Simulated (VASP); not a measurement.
Write the native input for VASP 6.6.1 that does the following.

```
Task                   : single point
Functional             : PBE
Potentials or basis    : VASP PAW PBE potentials, release 64 (Na_pv, Sc_sv, Te)
Cutoff                 : 500 eV
k mesh                 : 7 × 7 × 5
Occupations            : fermi-dirac, width 0.05 eV
Spin                   : no spin polarisation
Dipole correction      : no
Further INCAR settings : ALGO = Normal; EDIFF = 1e-06; NBANDS = 23
```

The structure of NaScTe2 lies in POSCAR:

```
NaScTe2
1.0
    4.2883218839      0.0000000000      0.0000000000
   -2.1441609420      3.7137956938      0.0000000000
    0.0000000000      0.0000000000      5.8835257208
Na Sc Te
1 1 2
Direct
    0.6666666700      0.3333333300      0.0000000000
    0.0000000000      0.0000000000      0.5000000000
    0.3333333300      0.6666666700      0.2563116600
    0.3333333300      0.6666666700      0.7436883400
```

The input as run:

INCAR

```
PREC = Accurate ; ENCUT = 500
EDIFF = 1E-6 ; ISMEAR = -1
SIGMA = 0.05 ; LREAL = F
LASPH = T ; NELM = 120
ALGO = Normal ; ISIF = 2
LWAVE = F ; LCHARG = T
GGA = PE ; LELF = T
LVHAR = T ; NBANDS = 23
GGA_COMPAT = F
```

KPOINTS

```
Automatic mesh
0
Gamma
  7 7 5
```

Potentials or basis: VASP PAW PBE potentials, release 64 (Na_pv, Sc_sv, Te).

Run with:

```sh
$ cat potpaw_PBE.64/Na_pv/POTCAR potpaw_PBE.64/Sc_sv/POTCAR potpaw_PBE.64/Te/POTCAR > POTCAR
$ mpirun -np 1 vasp_std > vasp.out
```

Results of the run:

The pressure is 12.9 GPa. The largest force is 0.843 eV/Å and the band gap on the k mesh is zero (bands 15 and 16 overlap by 0.17 eV).

Caveat: the stress differs along the axes, from 8 to 23 GPa; semilocal functionals underestimate gaps, and a narrow one can read as zero; spin-orbit coupling is left out, which moves the levels of the heavy elements.

It took 59 s on 1 thread of Intel Xeon 8481C, on a shared host, peak memory 0.24 GiB.
